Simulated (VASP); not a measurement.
# VN2 in VASP: a series of runs

The runs below take VN2 through single point, with PBEsol.

All numbers are computed with VASP 6.6.1; they aren't measurements. Logs are shortened: lines on timing, memory, paths and dates and some standing lists are left out, and cuts for length are marked.

## Step 1: The cell of the first run

It takes space group C2 (No. 5, monoclinic). Conventional cell: a = 4.983 Å, b = 6.083 Å, c = 3.932 Å, α = 90.00°, β = 129.32°, γ = 90.00°. Within 1.9 Å of V (site symmetry 2) lie 1 N at 1.40 Å. V (site symmetry 2) has 2 V at 2.13 Å and 8 N at 2.13 to 2.49 Å within 2.8 Å. Within 2.8 Å of N (site symmetry 2) lie 4 V at 2.13 to 2.49 Å and 6 N at 2.13 Å. N (site symmetry 1) has 1 N at 1.40 Å within 1.9 Å. Within 1.9 Å of N (site symmetry 2) lie 1 V at 1.40 Å.

## Step 2: Single point, PBEsol

File INCAR:

```
SYSTEM = VN2
ALGO     = Fast           ! electronic algorithm
EDIFF    = 1E-7           ! SCF threshold, eV
ENCUT    = 520            ! plane-wave cutoff, eV
GGA      = PS             ! functional
ISIF     = 2              ! what is computed and relaxed
ISMEAR   = 0              ! smearing method
LASPH    = .True.         ! aspherical terms in the spheres
LCHARG   = .False.        ! write CHGCAR
LREAL    = .False.        ! projectors in reciprocal space
LWAVE    = .False.        ! write WAVECAR
NBANDS   = 32             ! bands
NELM     = 100            ! most SCF steps
PREC     = Accurate       ! precision mode
SIGMA    = 0.1            ! smearing width, eV
```

File KPOINTS:

```
k-points
0
Gamma
  12 12 12
  0 0 0
```

File POSCAR:

```
VN2
1.0
   -2.1507500000      2.1507500000      2.4913500000
    2.1507500000     -2.1507500000      2.4913500000
    2.1507500000      2.1507500000     -2.4913500000
V N
2 4
Direct
    0.1151000000      0.6151000000      0.7302000000
    0.7500000000      0.7500000000      0.0000000000
    0.2500000000      0.2500000000      0.0000000000
    0.6151000000      0.8849000000      0.5000000000
    0.8849000000      0.3849000000      0.2698000000
    0.3849000000      0.1151000000      0.5000000000
```

Potentials or basis: VASP PAW PBE potentials, release 64 (V_sv, N).

Run with:

```sh
$ cat potpaw_PBE.64/V_sv/POTCAR potpaw_PBE.64/N/POTCAR > POTCAR
$ mpirun -np 1 vasp_std > vasp.out
```

OUTCAR:

```text
SYSTEM = VN2
   EDIFF = 1E-7
   ENCUT = 520
   GGA = PS
   ISIF = 2
   ISMEAR = 0
   LASPH = .True.
   LREAL = .False.
   NELM = 100
   PREC = Accurate

 ion  position               nearest neighbor table
   1  0.115  0.615  0.730-   5 1.40   3 2.13   2 2.13   3 2.13   2 2.13
   2  0.750  0.750  0.000-   5 2.13   1 2.13   4 2.13   6 2.13   4 2.13   6 2.13   1 2.13   5 2.13

   3  0.250  0.250  0.000-   1 2.13   1 2.13
   4  0.615  0.885  0.500-   6 1.40   2 2.13   2 2.13
   5  0.885  0.385  0.270-   1 1.40   2 2.13   2 2.13
   6  0.385  0.115  0.500-   4 1.40   2 2.13   2 2.13

  LATTYP: Found a body centered tetragonal cell.
 ALAT       =     4.3015000000
 C/A-ratio  =     1.1583633616

  Lattice vectors:

 A1 = (  -2.1507500000,   2.1507500000,   2.4913500000)
 A2 = (   2.1507500000,  -2.1507500000,   2.4913500000)
 A3 = (   2.1507500000,   2.1507500000,  -2.4913500000)

Analysis of symmetry for initial positions (statically):
=====================================================================
 Subroutine PRICEL returns:
 Original cell was already a primitive cell.

 Routine SETGRP: Setting up the symmetry group for a
 body centered tetragonal supercell.

 Subroutine GETGRP returns: Found  2 space group operations
 (whereof  1 operations were pure point group operations)
 out of a pool of 16 trial point group operations.

The static configuration has the point symmetry C_1 .
 The point group associated with its full space group is C_2 .

Analysis of symmetry for dynamics (positions and initial velocities):
=====================================================================
 Subroutine PRICEL returns:
 Original cell was already a primitive cell.

 Routine SETGRP: Setting up the symmetry group for a
 body centered tetragonal supercell.

 Subroutine GETGRP returns: Found  2 space group operations
 (whereof  1 operations were pure point group operations)
 out of a pool of 16 trial point group operations.

The dynamic configuration has the point symmetry C_1 .
 The point group associated with its full space group is C_2 .

 Subroutine INISYM returns: Found  2 space group operations
 (whereof  1 operations are pure point group operations),
 and found     1 'primitive' translations

----------------------------------------------------------------------------------------

                                     Primitive cell

  volume of cell :      46.0972

  direct lattice vectors                    reciprocal lattice vectors
    -2.150750000  2.150750000  2.491350000     0.000000000  0.232477043  0.200694403
     2.150750000 -2.150750000  2.491350000     0.232477043  0.000000000  0.200694403
     2.150750000  2.150750000 -2.491350000     0.232477043  0.232477043  0.000000000

  length of vectors
     3.931701406  3.931701406  3.931701406     0.307121830  0.307121830  0.328772187

  position of ions in fractional coordinates (direct lattice)
     0.115100000  0.615100000  0.730200000
     0.750000000  0.750000000  0.000000000
     0.250000000  0.250000000  0.000000000
     0.615100000  0.884900000  0.500000000
     0.884900000  0.384900000  0.269800000
     0.384900000  0.115100000  0.500000000

  ion indices of the primitive-cell ions
   primitive index   ion index
                 1           1
                 2           2
                 3           3
                 4           4
                 5           5
                 6           6

----------------------------------------------------------------------------------------

 KPOINTS: k-points

Automatic generation of k-mesh.
 Grid dimensions read from file:
 generate k-points for:   12   12   12

 Generating k-lattice:

  Cartesian coordinates                     Fractional coordinates (reciprocal lattice)
     0.000000000  0.019373087  0.016724534     0.083333333  0.000000000  0.000000000
     0.019373087  0.000000000  0.016724534     0.000000000  0.083333333  0.000000000
     0.019373087  0.019373087  0.000000000     0.000000000  0.000000000  0.083333333

  Length of vectors
     0.025593486  0.025593486  0.027397682

  Shift w.r.t. Gamma in fractional coordinates (k-lattice)
     0.000000000  0.000000000  0.000000000

 Subroutine IBZKPT returns following result:
 ===========================================

 Found    476 irreducible k-points:

 Following reciprocal coordinates:
            Coordinates               Weight
  0.000000  0.000000  0.000000      1.000000
  0.083333 -0.000000  0.000000      4.000000
 -0.000000  0.083333  0.000000      4.000000
  0.166667 -0.000000  0.000000      4.000000
 -0.000000  0.166667  0.000000      4.000000
  0.250000  0.000000  0.000000      4.000000
[... 16 lines left out ...]
  0.083333  0.250000 -0.333333      4.000000
  0.333333 -0.000000 -0.250000      4.000000
 [... further k-points ...]
   k-points           NKPTS =    476   k-points in BZ     NKDIM =    476   number of bands    NBANDS=     32
   number of dos      NEDOS =    301   number of ions     NIONS =      6
   total plane-waves  NPLWV =  27000
   dimension x,y,z NGX =    30 NGY =   30 NGZ =   30
   dimension x,y,z NGXF=    60 NGYF=   60 NGZF=   60
   ions per type =               2   4
   NGX,Y,Z   is equivalent  to a cutoff of  12.69, 12.69, 12.69 a.u.
   NGXF,Y,Z  is equivalent  to a cutoff of  25.37, 25.37, 25.37 a.u.
 SYSTEM =  VN2
   PREC   = accura    normal or accurate (medium, high low for compatibility)
   ISTART =      0    job   : 0-new  1-cont  2-samecut
   ICHARG =      2    charge: 1-file 2-atom 10-const
   ISPIN  =      1    spin polarized calculation?
   LNONCOLLINEAR =      F non collinear calculations
   LSORBIT =      F    spin-orbit coupling
   LASPH  =      T    aspherical Exc in radial PAW
   ENCUT  =  520.0 eV  38.22 Ry    6.18 a.u.   7.31  7.31  7.31*2*pi/ulx,y,z
   NELM   =    100;   NELMIN=  2; NELMDL= -5     # of ELM steps
   EDIFF  = 0.1E-06   stopping-criterion for ELM
   LREAL  =      F    real-space projection
   EDIFFG = 0.1E-05   stopping-criterion for IOM
   NSW    =      0    number of steps for IOM
   IBRION =     -1    ionic relax: 0-MD 1-quasi-New 2-CG
   NFREE  =      0    steps in history (QN), initial steepest desc. (CG)
   ISIF   =      2    stress and relaxation
   ISYM   =      2    0-nonsym 1-usesym 2-fastsym
   POTIM  = 0.5000    time-step for ionic-motion
   TEBEG  =    0.0;   TEEND  =   0.0 temperature during run
   PSTRESS=    0.0 pullay stress
   NELECT =      46.0000    total number of electrons
   NUPDOWN=      -1.0000    fix difference up-down
   EMIN   =  10.00;   EMAX   =-10.00  energy-range for DOS
   EFERMI =   0.00;   METHOD = LEGACY
   ISMEAR =     0;   SIGMA  =   0.10  broadening in eV -4-tet -1-fermi 0-gaus
   EFERMI_NEDOS =   21; number of points for ismear=-14 and -15
   IALGO  =     68    algorithm
   IMIX   =      4    mixing-type and parameters
     AMIX     =   0.40;   BMIX     =  1.00
     AMIX_MAG =   1.60;   BMIX_MAG =  1.00
  volume/ion in A,a.u.               =       7.68        51.85
  Fermi-wavevector in a.u.,A,eV,Ry     =   1.635947  3.091492 36.413581  2.676323
  Thomas-Fermi vector in A             =   2.727335
   LORBIT       =      0    0 simple, 1 ext, 2 COOP (PROOUT), +10 PAW based schemes
   GGA     = PS    functional components
   LHFCALC =     F    Hartree Fock is set to
   AEXX    =    0.0000 exact exchange contribution
   IVDW    =     0    specifies the selected vdW correction
   LEPSILON=     F    determine dielectric tensor
   LRPA    =     F    only Hartree local field effects (RPA)
 non-spin polarized calculation
 RMM-DIIS sequential band-by-band and
 Gauss-broadening in eV      SIGMA  =   0.10
  energy-cutoff  :      520.00
  volume of cell :       46.10
 maximum number of plane-waves:      1268
 NGX is ok and might be reduce to    30
   NGX = 15   NGY = 15   NGZ = 15

 number of electron      46.0000009 magnetization

 Free energy of the ion-electron system (eV)
  ---------------------------------------------------
  ext. energy  EPLUGINS =         0.00000000
  ---------------------------------------------------
  free energy    TOTEN  =       -44.31905385 eV

  energy without entropy =      -44.30249775  energy(sigma->0) =      -44.31077580

 E-fermi :  10.5446     XC(G=0): -13.8218

 val. band max:       10.5409948893   @ k =   0.4167  -0.3333  -0.4167
 cond. band min:      10.5470728777   @ k =   0.3333  -0.4167   0.0833
 fundamental gap:      0.0060779884
 Fermi energy:        10.5445750301

 k-point     1 :       0.0000    0.0000    0.0000
  band No.  band energies     occupation
      1     -53.7865      2.00000
      2     -52.9611      2.00000
      3     -28.4971      2.00000
      4     -28.3083      2.00000
      5     -27.8017      2.00000
      6     -27.7265      2.00000
[... 24 lines left out ...]
     31      15.1291      0.00000
     32      15.9514      0.00000

 k-point     2 :       0.0833   -0.0000    0.0000
  band No.  band energies     occupation
      1     -53.7786      2.00000
      2     -52.9699      2.00000
      3     -28.5242      2.00000
      4     -28.2685      2.00000
      5     -27.8006      2.00000
      6     -27.7124      2.00000
[... 24 lines left out ...]
     31      15.2448      0.00000
     32      15.9334      0.00000

 k-point     3 :      -0.0000    0.0833    0.0000
  band No.  band energies     occupation
      1     -53.7857      2.00000
      2     -52.9617      2.00000
      3     -28.4980      2.00000
      4     -28.3080      2.00000
      5     -27.8038      2.00000
      6     -27.7292      2.00000
[... 24 lines left out ...]
     31      15.1444      0.00000
     32      15.8204      0.00000

 k-point     4 :       0.1667   -0.0000    0.0000
  band No.  band energies     occupation
      1     -53.7562      2.00000
      2     -52.9948      2.00000
      3     -28.5696      2.00000
      4     -28.1945      2.00000
      5     -27.7973      2.00000
      6     -27.6632      2.00000
[... 24 lines left out ...]
     31      15.4246      0.00000
     32      15.9381      0.00000

 k-point     5 :      -0.0000    0.1667    0.0000
  band No.  band energies     occupation
      1     -53.7837      2.00000
      2     -52.9635      2.00000
      3     -28.5004      2.00000
      4     -28.3073      2.00000
      5     -27.8103      2.00000
      6     -27.7361      2.00000
[... 584 lines left out ...]
     31      15.5228      0.00000
     32      16.0472      0.00000

 k-point    22 :      -0.0000    0.3333   -0.0833
  band No.  band energies     occupation
      1     -53.7800      2.00000
      2     -52.9665      2.00000
      3     -28.5046      2.00000
      4     -28.3076      2.00000
      5     -27.8218      2.00000
      6     -27.7502      2.00000
[... 24 lines left out ...]
     31      15.2392      0.00000
     32      15.6058      0.00000

 k-point    23 :       0.0833    0.2500   -0.3333
  band No.  band energies     occupation
      1     -53.7719      2.00000
      2     -52.9757      2.00000
      3     -28.5386      2.00000
      4     -28.2601      2.00000
      5     -27.8258      2.00000
      6     -27.7312      2.00000
[... 24 lines left out ...]
     31      15.3322      0.00000
     32      15.6042      0.00000

 k-point    24 :       0.3333   -0.0000   -0.2500
  band No.  band energies     occupation
      1     -53.6883      2.00000
      2     -53.0696      2.00000
      3     -28.6252      2.00000
      4     -28.1112      2.00000
      5     -27.7818      2.00000
      6     -27.4035      2.00000
[... 24 lines left out ...]
     31      15.6015      0.00000
     32      16.0627      0.00000

 [... further k-points ...]
[... 5 lines left out ...]
  --------------------------------------------------------------------------------------
  -------------------------------------------------------------------------------------
  Total       23.1076266     23.1076266      4.8628854     15.2661374      8.3558276     -8.3558245
  in kB      803.1401276    803.1401276    169.0168557    530.5974420    290.4192880   -290.4191781
  external PRESSURE =     591.7657036 kB  Pullay stress =       0.0000000 kB

 VOLUME and BASIS-vectors are now :
 -----------------------------------------------------------------------------
  energy-cutoff  :      520.00
  volume of cell :       46.10
      direct lattice vectors                 reciprocal lattice vectors
    -2.150750000  2.150750000  2.491350000     0.000000000  0.232477043  0.200694403
     2.150750000 -2.150750000  2.491350000     0.232477043  0.000000000  0.200694403
     2.150750000  2.150750000 -2.491350000     0.232477043  0.232477043  0.000000000

 POSITION                                       TOTAL-FORCE (eV/Angst)
 -----------------------------------------------------------------------------------
      2.64585      0.49510      0.00000        13.606467     13.606467      0.000000
      0.00000      0.00000      3.73703         0.833494      0.833494     -0.000000
      0.00000      0.00000      1.24568        -1.897715     -1.897715     -0.000000
      1.65565      0.49510      2.49135         2.474574     -1.216416      0.071471
     -0.49510      1.65565      2.49135       -13.800403    -13.800403      0.000000
      0.49510      1.65565      0.00000        -1.216416      2.474574     -0.071471
 -----------------------------------------------------------------------------------
    total drift:                                0.000315      0.000314      0.000002

  FREE ENERGIE OF THE ION-ELECTRON SYSTEM (eV)
  ---------------------------------------------------
  free  energy   TOTEN  =       -44.3190538527 eV

  energy  without entropy=      -44.3024977494  energy(sigma->0) =      -44.31077580
```

It took 25 min on 1 thread of Oxide Virtual Turin-like, shared host; peak memory 0.56 GiB.

What came out:

| Property | Result |
| --- | --- |
| Free energy | -44.3191 eV |
| Pressure | 59.2 GPa |
| Largest force | 19.517 eV/Å |
| Band gap on the k mesh | zero (bands 23 and 24 overlap by 0.99 eV) |

Forces on the atoms (eV/Å):
```
V    13.606  13.606   0.000
V     0.833   0.833   0.000
N    -1.898  -1.898   0.000
N     2.475  -1.216   0.071
N   -13.800 -13.800   0.000
N    -1.216   2.475  -0.071
```

Stress tensor (GPa, compression positive):
```
 80.31  53.06 -29.04
 53.06  80.31  29.04
-29.04  29.04  16.90
```

Caveat: atoms lie so close that the PAW spheres overlap strongly, which falsifies energies and pressures; the stress differs along the axes, from 17 to 80 GPa; the PAW data sets were made with another functional, which shifts forces and pressure a little; the run has no spin polarisation.

(Part 1 of 2 ends here.)
